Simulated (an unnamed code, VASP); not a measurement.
SbP: VASP beside the unnamed code

```
Sb P
1.0
     0.00000    3.14784    3.14784
     3.14784    0.00000    3.14784
     3.14784    3.14784    0.00000
Sb P
1 1
Direct
  0.00000 0.00000 0.00000
  0.75000 0.75000 0.75000
```

Alike in both runs: functional r2SCAN; k mesh 6 × 6 × 6; occupations gaussian, width 0.1 eV; no spin polarisation.

The unnamed code relaxed the structure, and its values are those at the end. VASP's run is a single point on that final structure, the one shown.

|  | VASP | unnamed code |
| --- | --- | --- |
| version | VASP 6.6.1 | unnamed code |
| potentials or method | VASP PAW PBE potentials, release 64 (Sb, P) | scalar-relativistic, plane waves, PAW |
| plane-wave cutoff (eV) | 520 | 500 |
| valence electrons in the cell | 10 | 20 |

```tsv
	VASP	unnamed code	unnamed code less VASP
gap on the k mesh at the Fermi level (eV)	none	none	-
pressure (GPa)	0.1	0.1	-0.01
```

VASP's potentials were made for PBE, not for r2SCAN. A gap of «none» marks a metal or a gap that the smearing closes. VASP's potentials hold 10 valence electrons a cell and the unnamed code's 20, so a difference there can come from the potentials and not from the codes.

Neither program's run includes spin-orbit coupling.

Time and hardware:

|  | VASP | unnamed code |
| --- | --- | --- |
| wall time | not given | 8 s |
| run on | 1 core | 1 thread |
| processor | Intel Xeon 8259CL | AMD EPYC 9B45 (Zen 5) |
| launch command | `mpirun -np 1 vasp_std > vasp.out` | `dft run input.yaml --threads 1 --pin off --max-ram 2560MiB --backend cpu --events-out ev --progress --plain --runs-dir out` |

Each time is that of a single run on a shared host, so it is rough. The unnamed code's time covers its whole relaxation, of 5 steps. The unnamed code was a development build.
